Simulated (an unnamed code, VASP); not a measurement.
# Two plane-wave programs on BaLiF3

```xyz
5
Lattice="3.8689 0.0000 0.0000 0.0000 3.8689 0.0000 0.0000 0.0000 4.1082" Properties=species:S:1:pos:R:3 pbc="T T T"
Ba    0.0000    0.0000    0.0000
Li    1.9345    1.9345    2.0541
F     0.0000    1.9345    2.0541
F     1.9345    1.9345    0.0000
F     1.9345    0.0000    2.0541
```

Change from the starting cell: strain -0.030 along x and y, +0.030 along z, atoms carried along.

Alike in both runs: task single point; functional LDA; k mesh 6 × 6 × 6; occupations gaussian, width 0.05 eV; no spin polarisation.

```csv
,VASP,unnamed code
version,VASP 6.6.1,unnamed code
potentials or method,"VASP PAW LDA potentials, release 64 (Ba_sv, Li_sv, F_h)","scalar-relativistic, plane waves, PAW"
plane-wave cutoff (eV),1350,420
valence electrons in the cell,34,34
```

The unnamed code gave:

* gap on the k mesh at the Fermi level (eV): 6.21
* least direct gap on the mesh (eV): 6.26
* pressure (GPa): -3.6
* traceless stress, the component that is largest in VASP (GPa): -3.61

Problem. What did VASP give for the same quantities?

Solution. gap on the k mesh at the Fermi level (eV): 6.10; least direct gap on the mesh (eV): 6.17; pressure (GPa): -2.7; traceless stress, the component that is largest in VASP (GPa): -3.74.

LDA's correlation is that of Perdew and Zunger in VASP and of Perdew and Wang (1992) in the unnamed code.

Neither program's run includes spin-orbit coupling.
